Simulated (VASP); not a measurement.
Te4W: single point with PBE

Te4W:

```
CELL_PARAMETERS angstrom
-3.33782 3.33782 3.33782
3.33782 -3.33782 3.33782
3.33782 3.33782 -3.33782
ATOMIC_POSITIONS crystal
Te 0.00000 0.00000 0.50000
Te 0.50000 0.00000 0.00000
Te 0.00000 0.50000 0.00000
Te 0.50000 0.50000 0.50000
W 0.00000 0.00000 0.00000
```

The cell was generated, and may not be a known phase.

```
Program                : VASP 6.6.1
Task                   : single point
Functional             : PBE
Potentials or basis    : VASP PAW PBE potentials, release 64 (Te, W_sv)
Cutoff                 : 520 eV
k mesh                 : 8 × 8 × 8
Occupations            : gaussian, width 0.1 eV
Spin                   : no spin polarisation
Dipole correction      : no
Further INCAR settings : ALGO = Normal; EDIFF = 1e-06; NBANDS = 27
```

```
Pressure               : 0.0 GPa
Band gap on the k mesh : zero (bands 19 and 20 overlap by 2.14 eV)
```

Levels at points of the mesh, in eV from the Fermi level:
| k point | band 17 | band 18 | band 19 | band 20 | band 21 | band 22 |
| --- | --- | --- | --- | --- | --- | --- |
| (0.00, 0.00, 0.00) | -0.35 | 0.04 | 0.04 | 0.04 | 0.30 | 0.30 |
| (0.50, 0.00, 0.00) | -1.39 | -1.15 | -0.04 | 0.02 | 0.07 | 0.37 |
| (0.50, 0.50, 0.50) | -0.43 | 0.19 | 0.19 | 1.69 | 1.69 | 1.69 |

Wall time 96 s on 1 thread of AMD EPYC 9R14 (Zen 4), with other jobs on the host, peak memory 0.35 GiB.

Caveat: spin-orbit coupling is left out, which moves the levels of the heavy elements.
